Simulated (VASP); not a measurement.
# Ba (I4/mmm) in VASP: further runs, part 2 of 2

VASP 6.6.1. Earlier steps stand in the parts before.

## 4. Single point, r2SCAN

This run uses another cell than the first one, of 68.24 Å³/atom.

Input file POSCAR:

```
Ba
1.0
    0.0000000000      3.2326700000      3.2649967000
    3.2326700000      0.0000000000      3.2649967000
    3.2326700000      3.2326700000      0.0000000000
Ba
1
Direct
    0.0000000000      0.0000000000      0.0000000000
```

Input file INCAR.step1:

```
ALGO     = Normal         # electronic algorithm
EDIFF    = 1E-4           # SCF threshold, eV
ENCUT    = 520            # plane-wave cutoff, eV
GGA      = PE             # functional
ISMEAR   = -1             # smearing method
LASPH    = True           # aspherical terms in the spheres
LCHARG   = False          # write CHGCAR
LREAL    = False          # projectors in reciprocal space
LWAVE    = True           # write WAVECAR
NBANDS   = 11             # bands
NELM     = 80             # most SCF steps
PREC     = Accurate       # precision mode
SIGMA    = 0.05           # smearing width, eV
```

Input file INCAR.step2:

```
ALGO     = Normal         # electronic algorithm
EDIFF    = 1E-6           # SCF threshold, eV
ENCUT    = 520            # plane-wave cutoff, eV
ISIF     = 2              # what is computed and relaxed
ISMEAR   = -1             # smearing method
ISTART   = 1            
LASPH    = True           # aspherical terms in the spheres
LCHARG   = True           # write CHGCAR
LELF     = True           # ELF
LMIXTAU  = True         
LREAL    = False          # projectors in reciprocal space
LVHAR    = True         
LWAVE    = False          # write WAVECAR
METAGGA  = R2SCAN         # meta-GGA
NBANDS   = 11             # bands
NELM     = 80             # most SCF steps
PREC     = Accurate       # precision mode
SIGMA    = 0.05           # smearing width, eV
```

Input file KPOINTS:

```
k-points
0
Gamma
  9 9 9
```

Potentials or basis: VASP PAW PBE potentials, release 64 (Ba_sv).

Run with:

```
$ cat potpaw_PBE.64/Ba_sv/POTCAR > POTCAR
$ cp INCAR.step1 INCAR
$ mpirun -np 1 vasp_std > vasp.out
$ cp INCAR.step2 INCAR
$ mpirun -np 1 vasp_std > vasp.out
```

OUTCAR:

```text
EDIFF = 1E-6
   ENCUT = 520
   ISIF = 2
   ISMEAR = -1
   ISTART = 1
   LASPH = True
   LREAL = False
   METAGGA = R2SCAN
   NELM = 80
   PREC = Accurate

 ion  position               nearest neighbor table
   1  0.000  0.000  0.000-

  LATTYP: Found a body centered tetragonal cell.
 ALAT       =     4.5716857567
 C/A-ratio  =     1.4283556980

  Lattice vectors:

 A1 = (  -3.2326700000,   0.0000000000,   3.2649967000)
 A2 = (   3.2326700000,   0.0000000000,   3.2649967000)
 A3 = (   0.0000000000,   3.2326700000,  -3.2649967000)

Analysis of symmetry for initial positions (statically):
=====================================================================
 Subroutine PRICEL returns:
 Original cell was already a primitive cell.

 Routine SETGRP: Setting up the symmetry group for a
 body centered tetragonal supercell.

 Subroutine GETGRP returns: Found 16 space group operations
 (whereof 16 operations were pure point group operations)
 out of a pool of 16 trial point group operations.

The static configuration has the point symmetry D_4h.

Analysis of symmetry for dynamics (positions and initial velocities):
=====================================================================
 Subroutine PRICEL returns:
 Original cell was already a primitive cell.

 Routine SETGRP: Setting up the symmetry group for a
 body centered tetragonal supercell.

 Subroutine GETGRP returns: Found 16 space group operations
 (whereof 16 operations were pure point group operations)
 out of a pool of 16 trial point group operations.

The dynamic configuration has the point symmetry D_4h.

 Subroutine INISYM returns: Found 16 space group operations
 (whereof 16 operations are pure point group operations),
 and found     1 'primitive' translations

----------------------------------------------------------------------------------------

[... 109 lines left out ...]
     AMIX     =   0.40;   BMIX     =  1.00
     AMIX_MAG =   1.60;   BMIX_MAG =  1.00
  volume/ion in A,a.u.               =      68.24       460.50
  Fermi-wavevector in a.u.,A,eV,Ry     =   0.863104  1.631030 10.135634  0.744948
  Thomas-Fermi vector in A             =   1.981004
   LORBIT       =      0    0 simple, 1 ext, 2 COOP (PROOUT), +10 PAW based schemes
   METAGGA = R2SCAN    functional components
   LHFCALC =     F    Hartree Fock is set to
   AEXX    =    0.0000 exact exchange contribution
   IVDW    =     0    specifies the selected vdW correction
   LEPSILON=     F    determine dielectric tensor
   LRPA    =     F    only Hartree local field effects (RPA)
 non-spin polarized calculation
  energy-cutoff  :      520.00
  volume of cell :       68.24
 maximum number of plane-waves:      1858
 NGX is ok and might be reduce to    36

 number of electron       9.9999999 magnetization

 Free energy of the ion-electron system (eV)
  ---------------------------------------------------
  ext. energy  EPLUGINS =         0.00000000
  ---------------------------------------------------
  free energy    TOTEN  =       -26.40339840 eV

  energy without entropy =      -26.38707083  energy(sigma->0) =      -26.39523462

 E-fermi :   1.5862     XC(G=0):  -7.5667

 val. band max:        1.5667934729   @ k =  -0.4444   0.4444   0.0000
 cond. band min:       1.5883216683   @ k =  -0.3333   0.0000   0.3333
 fundamental gap:      0.0215281954
 Fermi energy:         1.5862325025

 k-point     1 :       0.0000    0.0000    0.0000
  band No.  band energies     occupation
      1     -28.5798      2.00000
      2     -13.1510      2.00000
      3     -13.1510      2.00000
      4     -13.1501      2.00000
      5      -1.3845      2.00000
      6       3.4326      0.00000
      7       3.4773      0.00000
      8       3.4773      0.00000
      9       4.9069      0.00000
     10       4.9898      0.00000
     11       7.5632      0.00000
[... 309 lines left out ...]
 k-point    24 :       0.4444    0.4444    0.0000
  band No.  band energies     occupation
      1     -28.5410      2.00000
      2     -13.4852      2.00000
      3     -13.2743      2.00000
      4     -13.2743      2.00000
      5       0.7159      2.00000
      6       1.5306      1.50509
      7       3.1495      0.00000
      8       5.9884      0.00000
      9       5.9884      0.00000
     10       6.0195      0.00000
     11       7.6316      0.00000

 [... further k-points ...]
[... 5 lines left out ...]
  --------------------------------------------------------------------------------------
  -------------------------------------------------------------------------------------
  Total       -0.0565292     -0.0565292     -0.0424566      0.0000000     -0.0000000      0.0000000
  in kB       -1.3272342     -1.3272342     -0.9968285      0.0000000     -0.0000000      0.0000000
  external PRESSURE =      -1.2170990 kB  Pullay stress =       0.0000000 kB

 VOLUME and BASIS-vectors are now :
 -----------------------------------------------------------------------------
  energy-cutoff  :      520.00
  volume of cell :       68.24
      direct lattice vectors                 reciprocal lattice vectors
     0.000000000  3.232670000  3.264996700    -0.154670907  0.154670907  0.153139512
     3.232670000  0.000000000  3.264996700     0.154670907 -0.154670907  0.153139512
     3.232670000  3.232670000  0.000000000     0.154670907  0.154670907 -0.153139512

 POSITION                                       TOTAL-FORCE (eV/Angst)
 -----------------------------------------------------------------------------------
      0.00000      0.00000      0.00000         0.000000     -0.000000     -0.000000
 -----------------------------------------------------------------------------------
    total drift:                               -0.000000      0.000000      0.000000

  FREE ENERGIE OF THE ION-ELECTRON SYSTEM (eV)
  ---------------------------------------------------
  free  energy   TOTEN  =       -26.4033983977 eV

  energy  without entropy=      -26.3870708348  energy(sigma->0) =      -26.39523462
```

OSZICAR.step1:

```text
N       E                     dE             d eps       ncg     rms          rms(c)
DAV:   1     0.555510519007E+02    0.55551E+02   -0.41081E+03  1650   0.737E+02
DAV:   2     0.103973037246E+01   -0.54511E+02   -0.52978E+02  1996   0.136E+02
DAV:   3    -0.179489624055E+01   -0.28346E+01   -0.28171E+01  2132   0.321E+01
DAV:   4    -0.188970393033E+01   -0.94808E-01   -0.94601E-01  2167   0.548E+00
DAV:   5    -0.189174915472E+01   -0.20452E-02   -0.20449E-02  2181   0.665E-01    0.149E+00
DAV:   6    -0.189097576335E+01    0.77339E-03   -0.31011E-03  2010   0.523E-01    0.889E-01
DAV:   7    -0.189080920074E+01    0.16656E-03   -0.53496E-03  1770   0.836E-01    0.419E-02
DAV:   8    -0.189087310604E+01   -0.63905E-04   -0.22611E-04  2081   0.109E-01
   1 F= -.18908731E+01 E0= -.18823238E+01  d E =-.170985E-01
```

It took 2.6 min on 1 thread of Intel Xeon Platinum 8488C (Sapphire Rapids), shared host; peak memory 0.24 GiB.

Results:

| Item | Value |
| --- | --- |
| Free energy | -26.4034 eV |
| Pressure | -0.1 GPa |
| Band gap on the k mesh | zero (bands 5 and 6 overlap by 0.11 eV) |

Levels at points of the mesh, in eV from the Fermi level:
| k point | band 3 | band 4 | band 5 | band 6 | band 7 | band 8 |
| --- | --- | --- | --- | --- | --- | --- |
| (0.00, 0.00, 0.00) | -14.74 | -14.74 | -2.97 | 1.85 | 1.89 | 1.89 |

Caveat: the PAW data sets were made with another functional, which shifts forces and pressure a little; spin-orbit coupling is left out, which moves the levels of the heavy elements.

## 5. Overview

```csv
cell,gap on the mesh (eV),pressure (GPa)
"a = 4.560, b = 4.560, c = 4.572 Å, angles 59.9, 59.9, 60.2°, 1 atom",none,0.0
"a = 4.583, b = 4.583, c = 4.572 Å, angles 60.1, 60.1, 59.8°, 1 atom",none,-0.1
"a = 4.595, b = 4.595, c = 4.572 Å, angles 60.2, 60.2, 59.7°, 1 atom",none,-0.1
```

Alike in all rows: task single point; level r2SCAN; potentials or basis VASP PAW PBE potentials, release 64 (Ba_sv); no spin polarisation; k mesh 9 × 9 × 9; cutoff (eV) 520; smearing fermi-dirac 0.05 eV.

Caveats: the PAW data sets were made with another functional, which shifts forces and pressure a little; spin-orbit coupling is left out, which moves the levels of the heavy elements.

Total energies depend on the potentials used, so only differences within one code and one set of settings carry meaning.

The gap in the log of VASP goes by the Fermi energy; the results here count the filled bands.